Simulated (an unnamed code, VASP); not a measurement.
Ba2TeSe: VASP beside the unnamed code

File INCAR:

```
SYSTEM = Ba2TeSe
PREC     = Accurate       ! precision mode
ENCUT    = 520            ! plane-wave cutoff, eV
EDIFF    = 1E-6           ! SCF threshold, eV
ISMEAR   = 0              ! smearing method
SIGMA    = 0.01           ! smearing width, eV
LREAL    = .FALSE.        ! projectors in reciprocal space
LASPH    = .TRUE.         ! aspherical terms in the spheres
NELM     = 80             ! most SCF steps
ALGO     = Normal         ! electronic algorithm
ISIF     = 2              ! what is computed and relaxed
LWAVE    = .FALSE.        ! write WAVECAR
LCHARG   = .FALSE.        ! write CHGCAR
GGA      = PE             ! functional
NBANDS   = 24             ! bands
```

Contents of KPOINTS:

```
Automatic mesh
0
G
  6 6 6
  0 0 0
```

File POSCAR:

```
Ba2TeSe
1.0
    2.4219185545      1.3982953294      7.9404806980
   -2.4219185545      1.3982953294      7.9404806980
    0.0000000000     -2.7965906588      7.9404806980
Se Te Ba
1 1 2
Direct
    1.0000000000      0.0000000000      0.0000000000
    0.5000000000      0.5000000000      0.5000000000
    0.2548020654      0.2548020654      0.2548020654
    0.7451979346      0.7451979346      0.7451979346
```

Input for the unnamed code:

```yaml
crystal:
  lattice:
    - [2.4219185545, 1.3982953294, 7.940480698]
    - [-2.4219185545, 1.3982953294, 7.940480698]
    - [0.0, -2.7965906588, 7.940480698]
  atoms:
    - { symbol: Se, position: [1.0, 0.0, 0.0] }
    - { symbol: Te, position: [0.5, 0.5, 0.5] }
    - { symbol: Ba, position: [0.2548020654, 0.2548020654, 0.2548020654] }
    - { symbol: Ba, position: [0.7451979346, 0.7451979346, 0.7451979346] }
kpoints:
  mp_grid: { grid: [6, 6, 6] }
hamiltonian:
  xc: pbe
scf:
  occupations: { method: fixed }
  n_extra_bands: 5
output:
  forces: true
  stress: true
  eigenvalues: true
```

Alike in both runs: task single point; functional PBE; k mesh 6 × 6 × 6; no spin polarisation.

```csv
,VASP,unnamed code
version,VASP 6.6.1,unnamed code
potentials or method,"VASP PAW PBE potentials, release 64 (Se, Te, Ba_sv)","plane waves, PAW"
plane-wave cutoff (eV),520,420
occupations,"gaussian, width 0.01 eV",fixed
valence electrons in the cell,32,52
```

VASP gave:

* gap on the k mesh at the Fermi level (eV): 1.63
* pressure (GPa): 0.4

Task: Which values does the unnamed code return?

Result: gap on the k mesh at the Fermi level (eV): 1.71; pressure (GPa): 0.0.

VASP's potentials hold 32 valence electrons a cell and the unnamed code's 52, so a difference there can come from the potentials and not from the codes.

Neither program's run includes spin-orbit coupling.

Cost of the runs:

|  | VASP | unnamed code |
| --- | --- | --- |
| wall time | not given | 5 s |
| run on | 1 core | 2 threads |
| processor | Intel Xeon Platinum 8488C (Sapphire Rapids) | Arm Neoverse V1 |
| launch command | `mpirun -np 1 vasp_std > vasp.out` | `dft run input.yaml --threads 2 --pin off --max-ram 2764MiB --backend cpu --events-out ev --progress --plain --runs-dir out` |

Each run was timed once on a shared host, so it is rough. A run may also have computed things that aren't shown. The unnamed code was a development build. These times show the scale of the cost.
